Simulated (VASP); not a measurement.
Input of a VASP 6.6.1 run:

Contents of INCAR:

```
PREC     = Accurate       # precision mode
ENCUT    = 690            # plane-wave cutoff, eV
EDIFF    = 1E-6           # SCF threshold, eV
ISMEAR   = 0              # smearing method
SIGMA    = 0.1            # smearing width, eV
LREAL    = F              # projectors in reciprocal space
LASPH    = T              # aspherical terms in the spheres
NELM     = 300            # most SCF steps
ALGO     = All            # electronic algorithm
ISIF     = 2              # what is computed and relaxed
LWAVE    = F              # write WAVECAR
LCHARG   = F              # write CHGCAR
GGA      = PE             # functional
NBANDS   = 56             # bands
GGA_COMPAT= F            
LMAXMIX  = 6              # l up to which the mixer works
ISEARCH  = 1            
KPAR     = 4
```

KPOINTS

```
Automatic mesh
0
Gamma
  2 2 6
```

POSCAR

```
Er4Cl
1.0
    7.6173401371      0.0000000000      0.0000000000
    0.0000000000      7.6173401371      0.0000000000
    0.0000000000      0.0000000000      3.1495498873
Er Cl
4 1
Direct
    0.7944858942      0.5000000000      0.0000000000
    0.2055141058      0.5000000000      0.0000000000
    0.5000000000      0.2055141058      0.0000000000
    0.5000000000      0.7944858942      0.0000000000
    0.0000000000      0.0000000000      0.0000000000
```

Potentials or basis: VASP PAW PBE potentials, release 64 (Er, Cl).

Run with:

```console
$ cat potpaw_PBE.64/Er/POTCAR potpaw_PBE.64/Cl/POTCAR > POTCAR
$ mpirun -np 4 vasp_std > vasp.out
```

Task: What does it give for the pressure?

Result: 1.0 GPa.

Task: Estimate the largest force.

Result: 0.104 eV/Å.

Task: Predict the band gap on the k mesh.

Result: Zero (an odd number of electrons rules out a gap without spin polarisation).

Stress tensor (GPa, compression positive):
```
-0.46  0.00  0.00
 0.00 -0.46  0.00
 0.00  0.00  4.05
```

Caveat: the k points lie up to 0.41 Å⁻¹ apart, too coarse for converged energies and pressures of a metal; spin-orbit coupling is left out, which moves the levels of the heavy elements; the run has no spin polarisation; semilocal functionals describe open f shells poorly, which spoils levels, moments and volumes. With open d or f shells a metallic result of PBE can be an artefact of self-interaction; +U or a hybrid may open a gap.

Cost: the PBE single point behind this (5 atoms in its input) needed 8.7 min on 4 MPI ranks of Intel Xeon Platinum 8375C (Ice Lake). The host was shared, so the time is rough.
